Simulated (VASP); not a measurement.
# KZnF3 (Pm-3m) in VASP: further runs

KZnF3 is run at these levels: r2SCAN, PBE; tasks: single point.

All numbers are computed with VASP 6.6.1; they aren't measurements. Logs are shortened: lines on timing, memory, paths and dates and some standing lists are left out, and cuts for length are marked.

### Step 1. The cell of the first run

It takes space group Pm-3m (No. 221, cubic). Conventional cell: a = 4.046 Å, b = 4.046 Å, c = 4.046 Å, α = 90.00°, β = 90.00°, γ = 90.00°. Within 3.8 Å of K (site symmetry m-3m) lie 12 F at 2.86 Å and 8 Zn at 3.50 Å. Within 2.7 Å of Zn (site symmetry m-3m) lie 6 F at 2.02 Å. Within 2.7 Å of F (site symmetry 4/mmm) lie 2 Zn at 2.02 Å.

### Step 2. Single point, r2SCAN

File POSCAR:

```
KZnF3
1.0
    4.0461680383      0.0000000000      0.0000000000
    0.0000000000      4.0461680383      0.0000000000
    0.0000000000      0.0000000000      4.0461680383
K Zn F
1 1 3
Direct
    0.0000000000      0.0000000000      0.0000000000
    0.5000000000      0.5000000000      0.5000000000
    0.5000000000      0.5000000000      0.0000000000
    0.0000000000      0.5000000000      0.5000000000
    0.5000000000      0.0000000000      0.5000000000
```

File INCAR.step1:

```
  PREC = Accurate
  ENCUT = 660
  ISMEAR = 0
  SIGMA = 0.01
  LREAL = F
  LASPH = T
  NELM = 120
  NBANDS = 29
  GGA = PE
  ALGO = Normal
  EDIFF = 1E-5
  LWAVE = T
  LCHARG = F
  GGA_COMPAT = F
```

File INCAR.step2:

```
  PREC = Accurate
  ENCUT = 660
  EDIFF = 1E-6
  ISMEAR = 0
  SIGMA = 0.01
  LREAL = F
  LASPH = T
  NELM = 120
  ALGO = Normal
  ISIF = 2
  LWAVE = F
  LCHARG = F
  METAGGA = R2SCAN
  LMIXTAU = T
  NBANDS = 29
  ISTART = 1
  GGA_COMPAT = F
```

File KPOINTS:

```
regular mesh
0
Gamma
  4 4 4
```

Potentials or basis: VASP PAW PBE potentials, release 64 (K_sv, Zn, F).

Command:

```bash
cat potpaw_PBE.64/K_sv/POTCAR potpaw_PBE.64/Zn/POTCAR potpaw_PBE.64/F/POTCAR > POTCAR
cp INCAR.step1 INCAR
mpirun -np 1 vasp_std > vasp.out
cp INCAR.step2 INCAR
mpirun -np 1 vasp_std > vasp.out
```

OUTCAR:

```text
PREC = Accurate
   ENCUT = 660
   EDIFF = 1E-6
   ISMEAR = 0
   LREAL = F
   LASPH = T
   NELM = 120
   ISIF = 2
   METAGGA = R2SCAN
   ISTART = 1

 ion  position               nearest neighbor table
   1  0.000  0.000  0.000-
   2  0.500  0.500  0.500-   3 2.02   4 2.02   5 2.02   3 2.02   5 2.02   4 2.02
   3  0.500  0.500  0.000-   2 2.02   2 2.02
   4  0.000  0.500  0.500-   2 2.02   2 2.02
   5  0.500  0.000  0.500-   2 2.02   2 2.02

  LATTYP: Found a simple cubic cell.
 ALAT       =     4.0461680383

  Lattice vectors:

 A1 = (   4.0461680383,   0.0000000000,   0.0000000000)
 A2 = (   0.0000000000,   4.0461680383,   0.0000000000)
 A3 = (   0.0000000000,   0.0000000000,   4.0461680383)

Analysis of symmetry for initial positions (statically):
=====================================================================
 Subroutine PRICEL returns:
 Original cell was already a primitive cell.

 Routine SETGRP: Setting up the symmetry group for a
 simple cubic supercell.

 Subroutine GETGRP returns: Found 48 space group operations
 (whereof 48 operations were pure point group operations)
 out of a pool of 48 trial point group operations.

The static configuration has the point symmetry O_h .

Analysis of symmetry for dynamics (positions and initial velocities):
=====================================================================
 Subroutine PRICEL returns:
 Original cell was already a primitive cell.

 Routine SETGRP: Setting up the symmetry group for a
 simple cubic supercell.

 Subroutine GETGRP returns: Found 48 space group operations
 (whereof 48 operations were pure point group operations)
 out of a pool of 48 trial point group operations.

The dynamic configuration has the point symmetry O_h .

 Subroutine INISYM returns: Found 48 space group operations
 (whereof 48 operations are pure point group operations),
 and found     1 'primitive' translations

----------------------------------------------------------------------------------------

                                     Primitive cell

  volume of cell :      66.2417

  direct lattice vectors                    reciprocal lattice vectors
     4.046168038  0.000000000  0.000000000     0.247147422  0.000000000  0.000000000
     0.000000000  4.046168038  0.000000000     0.000000000  0.247147422  0.000000000
     0.000000000  0.000000000  4.046168038     0.000000000  0.000000000  0.247147422

  length of vectors
     4.046168038  4.046168038  4.046168038     0.247147422  0.247147422  0.247147422

  position of ions in fractional coordinates (direct lattice)
     0.000000000  0.000000000  0.000000000
     0.500000000  0.500000000  0.500000000
     0.500000000  0.500000000  0.000000000
     0.000000000  0.500000000  0.500000000
     0.500000000  0.000000000  0.500000000

  ion indices of the primitive-cell ions
   primitive index   ion index
                 1           1
                 2           2
                 3           3
                 4           4
                 5           5

----------------------------------------------------------------------------------------

 KPOINTS: regular mesh

Automatic generation of k-mesh.
 Grid dimensions read from file:
 generate k-points for:    4    4    4

 Generating k-lattice:

  Cartesian coordinates                     Fractional coordinates (reciprocal lattice)
     0.061786856  0.000000000  0.000000000     0.250000000  0.000000000  0.000000000
     0.000000000  0.061786856  0.000000000     0.000000000  0.250000000  0.000000000
     0.000000000  0.000000000  0.061786856     0.000000000  0.000000000  0.250000000

  Length of vectors
     0.061786856  0.061786856  0.061786856

  Shift w.r.t. Gamma in fractional coordinates (k-lattice)
     0.000000000  0.000000000  0.000000000

 Subroutine IBZKPT returns following result:
 ===========================================

 Found     10 irreducible k-points:

 Following reciprocal coordinates:
            Coordinates               Weight
  0.000000  0.000000  0.000000      1.000000
  0.250000  0.000000  0.000000      6.000000
  0.500000  0.000000  0.000000      3.000000
  0.250000  0.250000  0.000000     12.000000
  0.500000  0.250000  0.000000     12.000000
  0.500000  0.500000  0.000000      3.000000
  0.250000  0.250000  0.250000      8.000000
  0.500000  0.250000  0.250000     12.000000
  0.500000  0.500000  0.250000      6.000000
  0.500000  0.500000  0.500000      1.000000
   k-points           NKPTS =     10   k-points in BZ     NKDIM =     10   number of bands    NBANDS=     29
   number of dos      NEDOS =    301   number of ions     NIONS =      5
   total plane-waves  NPLWV =  46656
   dimension x,y,z NGX =    36 NGY =   36 NGZ =   36
   dimension x,y,z NGXF=    72 NGYF=   72 NGZF=   72
   ions per type =               1   1   3
   NGX,Y,Z   is equivalent  to a cutoff of  14.79, 14.79, 14.79 a.u.
   NGXF,Y,Z  is equivalent  to a cutoff of  29.58, 29.58, 29.58 a.u.
 SYSTEM =  unknown system
   PREC   = accura    normal or accurate (medium, high low for compatibility)
   ISTART =      1    job   : 0-new  1-cont  2-samecut
   ICHARG =      0    charge: 1-file 2-atom 10-const
   ISPIN  =      1    spin polarized calculation?
   LNONCOLLINEAR =      F non collinear calculations
   LSORBIT =      F    spin-orbit coupling
   LASPH  =      T    aspherical Exc in radial PAW
   ENCUT  =  660.0 eV  48.51 Ry    6.96 a.u.   8.48  8.48  8.48*2*pi/ulx,y,z
   NELM   =    120;   NELMIN=  2; NELMDL=  0     # of ELM steps
   EDIFF  = 0.1E-05   stopping-criterion for ELM
   LREAL  =      F    real-space projection
   EDIFFG = 0.1E-04   stopping-criterion for IOM
   NSW    =      0    number of steps for IOM
   IBRION =     -1    ionic relax: 0-MD 1-quasi-New 2-CG
   NFREE  =      0    steps in history (QN), initial steepest desc. (CG)
   ISIF   =      2    stress and relaxation
   ISYM   =      2    0-nonsym 1-usesym 2-fastsym
   POTIM  = 0.5000    time-step for ionic-motion
   TEBEG  =    0.0;   TEEND  =   0.0 temperature during run
   PSTRESS=    0.0 pullay stress
   NELECT =      42.0000    total number of electrons
   NUPDOWN=      -1.0000    fix difference up-down
   EMIN   =  10.00;   EMAX   =-10.00  energy-range for DOS
   EFERMI =   0.00;   METHOD = LEGACY
   ISMEAR =     0;   SIGMA  =   0.01  broadening in eV -4-tet -1-fermi 0-gaus
   EFERMI_NEDOS =   21; number of points for ismear=-14 and -15
   IALGO  =     38    algorithm
   IMIX   =      4    mixing-type and parameters
     AMIX     =   0.40;   BMIX     =  1.00
     AMIX_MAG =   1.60;   BMIX_MAG =  1.00
  volume/ion in A,a.u.               =      13.25        89.40
  Fermi-wavevector in a.u.,A,eV,Ry     =   1.406417  2.657742 26.912432  1.978008
  Thomas-Fermi vector in A             =   2.528779
   LORBIT       =      0    0 simple, 1 ext, 2 COOP (PROOUT), +10 PAW based schemes
   METAGGA = R2SCAN    functional components
   LHFCALC =     F    Hartree Fock is set to
   AEXX    =    0.0000 exact exchange contribution
   IVDW    =     0    specifies the selected vdW correction
   LEPSILON=     F    determine dielectric tensor
   LRPA    =     F    only Hartree local field effects (RPA)
 non-spin polarized calculation
 Gauss-broadening in eV      SIGMA  =   0.01
  energy-cutoff  :      660.00
  volume of cell :       66.24
 maximum number of plane-waves:      2562
 NGX is ok and might be reduce to    36
   NGX = 17   NGY = 17   NGZ = 17

 number of electron      41.9999970 magnetization

 Free energy of the ion-electron system (eV)
  ---------------------------------------------------
  ext. energy  EPLUGINS =         0.00000000
  ---------------------------------------------------
  free energy    TOTEN  =       -38.37004798 eV

  energy without entropy =      -38.37004798  energy(sigma->0) =      -38.37004798

 E-fermi :  -1.1321     XC(G=0): -10.4880

 val. band max:       -1.2138675909   @ k =   0.5000   0.5000   0.5000
 cond. band min:       3.3760556834   @ k =   0.0000   0.0000   0.0000
 fundamental gap:      4.5899232743
 Fermi energy:        -1.1320756523

 k-point     1 :       0.0000    0.0000    0.0000
  band No.  band energies     occupation
      1     -29.3999      2.00000
      2     -24.0834      2.00000
      3     -23.4831      2.00000
      4     -23.4831      2.00000
      5     -12.1216      2.00000
      6     -12.1216      2.00000
[... 21 lines left out ...]
     28      10.5742      0.00000
     29      14.0056      0.00000

 k-point     2 :       0.2500    0.0000    0.0000
  band No.  band energies     occupation
      1     -29.3885      2.00000
      2     -24.0181      2.00000
      3     -23.5438      2.00000
      4     -23.4799      2.00000
      5     -12.1208      2.00000
      6     -12.0993      2.00000
[... 21 lines left out ...]
     28      10.7326      0.00000
     29      13.5127      0.00000

 k-point     3 :       0.5000    0.0000    0.0000
  band No.  band energies     occupation
      1     -29.3771      2.00000
      2     -23.9311      2.00000
      3     -23.6261      2.00000
      4     -23.4768      2.00000
      5     -12.1197      2.00000
      6     -12.0767      2.00000
[... 21 lines left out ...]
     28      11.8740      0.00000
     29      12.1941      0.00000

 k-point     4 :       0.2500    0.2500    0.0000
  band No.  band energies     occupation
      1     -29.3788      2.00000
      2     -23.9478      2.00000
      3     -23.5630      2.00000
      4     -23.5135      2.00000
      5     -12.1537      2.00000
      6     -12.1004      2.00000
[... 149 lines left out ...]
     28      11.7209      0.00000
     29      12.2402      0.00000

 k-point     9 :       0.5000    0.5000    0.2500
  band No.  band energies     occupation
      1     -29.3557      2.00000
      2     -23.6619      2.00000
      3     -23.6337      2.00000
      4     -23.6337      2.00000
      5     -12.2349      2.00000
      6     -12.2349      2.00000
[... 21 lines left out ...]
     28      12.1695      0.00000
     29      12.2633      0.00000

 k-point    10 :       0.5000    0.5000    0.5000
  band No.  band energies     occupation
      1     -29.3504      2.00000
      2     -23.6264      2.00000
      3     -23.6264      2.00000
      4     -23.6264      2.00000
      5     -12.2805      2.00000
      6     -12.2805      2.00000
[... 21 lines left out ...]
     28      12.1071      0.00000
     29      13.1419      0.00000

------------------------ aborting loop because EDIFF is reached ----------------------------------------

  FORCE on cell =-STRESS in cart. coord.  units (eV):
  Direction    XX          YY          ZZ          XY          YZ          ZX
  --------------------------------------------------------------------------------------
  -------------------------------------------------------------------------------------
  Total        0.0798351      0.0798351      0.0798351     -0.0000000      0.0000000      0.0000000
  in kB        1.9309582      1.9309582      1.9309582     -0.0000000      0.0000000      0.0000000
  external PRESSURE =       1.9309582 kB  Pullay stress =       0.0000000 kB

 VOLUME and BASIS-vectors are now :
 -----------------------------------------------------------------------------
  energy-cutoff  :      660.00
  volume of cell :       66.24
      direct lattice vectors                 reciprocal lattice vectors
     4.046168038  0.000000000  0.000000000     0.247147422  0.000000000  0.000000000
     0.000000000  4.046168038  0.000000000     0.000000000  0.247147422  0.000000000
     0.000000000  0.000000000  4.046168038     0.000000000  0.000000000  0.247147422

 POSITION                                       TOTAL-FORCE (eV/Angst)
 -----------------------------------------------------------------------------------
      0.00000      0.00000      0.00000         0.000000      0.000000      0.000000
      2.02308      2.02308      2.02308         0.000000      0.000000      0.000000
      2.02308      2.02308      0.00000         0.000000      0.000000      0.000000
      0.00000      2.02308      2.02308         0.000000      0.000000      0.000000
      2.02308      0.00000      2.02308         0.000000      0.000000      0.000000
 -----------------------------------------------------------------------------------
    total drift:                                0.000000      0.000000      0.000000

  FREE ENERGIE OF THE ION-ELECTRON SYSTEM (eV)
  ---------------------------------------------------
  free  energy   TOTEN  =       -38.3700479757 eV

  energy  without entropy=      -38.3700479757  energy(sigma->0) =      -38.37004798
```

Run time: 2.3 min. Hardware: 1 thread of AMD EPYC 7R43 (Zen 3), shared host; peak memory 0.2 GiB.

Results:

```
Free energy            : -38.3700 eV
Pressure               : 0.2 GPa
Band gap on the k mesh : 4.59 eV (least direct gap 6.59 eV)
```

Caveat: the PAW data sets were made with another functional, which shifts forces and pressure a little. A k mesh can miss the band edges.

### Step 3. Single point, PBE

File INCAR:

```
PREC     = Accurate       # precision mode
ENCUT    = 600            # plane-wave cutoff, eV
EDIFF    = 1E-6           # SCF threshold, eV
ISMEAR   = 0              # smearing method
SIGMA    = 0.01           # smearing width, eV
LREAL    = False          # projectors in reciprocal space
LASPH    = True           # aspherical terms in the spheres
NELM     = 120            # most SCF steps
ALGO     = Normal         # electronic algorithm
ISIF     = 2              # what is computed and relaxed
LWAVE    = False          # write WAVECAR
LCHARG   = True           # write CHGCAR
GGA      = PE             # functional
LELF     = True           # ELF
LVHAR    = True         
NBANDS   = 29             # bands
GGA_COMPAT= False
```

File KPOINTS:

```
Automatic mesh
0
Gamma
  8 8 8
```

POSCAR is that of step 2.

Potentials or basis: VASP PAW PBE potentials, release 64 (K_sv, Zn, F).

Command:

```bash
cat potpaw_PBE.64/K_sv/POTCAR potpaw_PBE.64/Zn/POTCAR potpaw_PBE.64/F/POTCAR > POTCAR
mpirun -np 1 vasp_std > vasp.out
```

Wall time 65 s (1 thread of AMD EPYC 7R43 (Zen 3), shared host); peak memory 0.19 GiB.

Results (log left out):

```
Free energy            : -20.2648 eV
Pressure               : 5.1 GPa
Band gap on the k mesh : 3.80 eV (least direct gap 5.67 eV)
```

Levels at points of the mesh, in eV from the valence-band top:
```
           k point  band 17  band 18  band 19  band 20  band 21  band 22  band 23  band 24  band 25  band 26
(0.00, 0.00, 0.00)    -2.08    -2.08    -1.87    -1.87    -1.87     3.80     8.69     8.69     9.42    11.02
(0.50, 0.00, 0.00)    -2.05    -2.05    -1.71    -1.71    -1.58     6.58     8.30     9.64    11.08    11.08
(0.50, 0.50, 0.00)    -2.06    -1.80    -1.80    -1.53     0.00     8.05    10.12    10.16    10.16    11.43
(0.50, 0.50, 0.50)    -1.51    -1.51    -1.51     0.00     0.00     8.42     8.42     8.42    10.25    12.26
```

Caveat: the cell stands under pressure. A k mesh can miss the band edges.

[end of part 1 of 2]
